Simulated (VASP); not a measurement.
Crystal: Ta.

```
Ta
1.0
     2.90037    0.00000    0.00000
    -1.45019    2.51180    0.00000
     0.00000    0.00000    5.16627
Ta
2
Cartesian
  1.4502 0.8373 3.8747
  0.0000 1.6745 1.2916
```

This isn't the form of Ta at room conditions, which is bcc.

```yaml
Program: VASP 6.6.1
Task: relaxation of volume and atoms at fixed shape
Functional: PBEsol
Potentials_or_basis: VASP PAW PBE potentials, release 64 (Ta_pv)
Cutoff: 600 eV
k_mesh: 18 × 18 × 9
Occupations: gaussian, width 0.05 eV
Spin: no spin polarisation
```

At the start: pressure -7.2 GPa; volume 18.82 Å³/atom.

**Question.** How do energy, volume and symmetry change on relaxing?

**Answer.** Over 4 steps the energy falls by 15.9 meV/atom and the volume is 18.13 Å³/atom (-3.7 %); space group P6_3/mmc (No. 194, to 0.1 Å) before and after.

Step by step:
```
step  energy change (eV)  largest force (eV/Å)  pressure (GPa)  volume (Å³)
   1              0.0000                0.0000           -7.17        37.64
   2              0.1509                0.0000           20.80        33.24
   3             -0.0318                0.0000           -0.25        36.29
   4             -0.0318                0.0000           -0.01        36.25
```

Final structure:
```
Ta
1.0
     2.86438    0.00000    0.00000
    -1.43220    2.48064    0.00000
     0.00000    0.00000    5.10217
Ta
2
Cartesian
  1.4322 0.8269 3.8266
  0.0000 1.6538 1.2755
```

Caveat: the PAW data sets were made with another functional, which shifts forces and pressure a little.

Time and hardware: the PBEsol cell relaxation behind this (2 atoms in its input) took 2.3 min of wall time on one MPI rank of AMD EPYC 9R45 (Zen 5). Command: `mpirun -np 1 vasp_std > vasp.out`. The host was shared with other jobs, which can slow a run.
